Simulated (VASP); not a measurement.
Input of a VASP 6.6.1 run:

The input INCAR:

```
PREC = Accurate
ENCUT = 520
EDIFF = 1E-6
ISMEAR = 0
SIGMA = 0.15
LREAL = False
LASPH = True
NELM = 80
ALGO = Fast
ISIF = 2
LWAVE = False
LCHARG = True
GGA = PS
LELF = True
LVHAR = True
NBANDS = 25
```

The input KPOINTS:

```
Automatic mesh
0
Gamma
  12 12 18
```

File POSCAR:

```
Ti
1.0
    4.6281723153      0.0000000000      0.0000000000
   -2.3140861576      4.0081147981      0.0000000000
    0.0000000000      0.0000000000      2.6588539717
Ti
3
Direct
    0.0000000000      0.0000000000      0.0000000000
    0.3333333333      0.6666666667      0.5000000000
    0.6666666667      0.3333333333      0.5000000000
```

Potentials or basis: VASP PAW PBE potentials, release 64 (Ti_sv).

Run with:

```console
$ cat potpaw_PBE.64/Ti_sv/POTCAR > POTCAR
$ mpirun -np 1 vasp_std > vasp.out
```

Estimate the pressure.

0.5 GPa.

Predict the band gap on the k mesh.

zero (bands 18 and 19 overlap by 0.40 eV).

Stress tensor (GPa, compression positive):
```
-4.28  0.00  0.00
 0.00 -4.28  0.00
 0.00  0.00 10.10
```

Caveat: the cell differs from its parent crystal (strain +0.025 along x and y, -0.050 along z); the stress differs along the axes, from -4 to 10 GPa; the PAW data sets were made with another functional, which shifts forces and pressure a little.

Time and hardware: the PBEsol single point behind this (3 atoms in its input) took 10 min (wall time) on one MPI rank of Intel Xeon Platinum 8488C (Sapphire Rapids). The host was shared with other jobs.
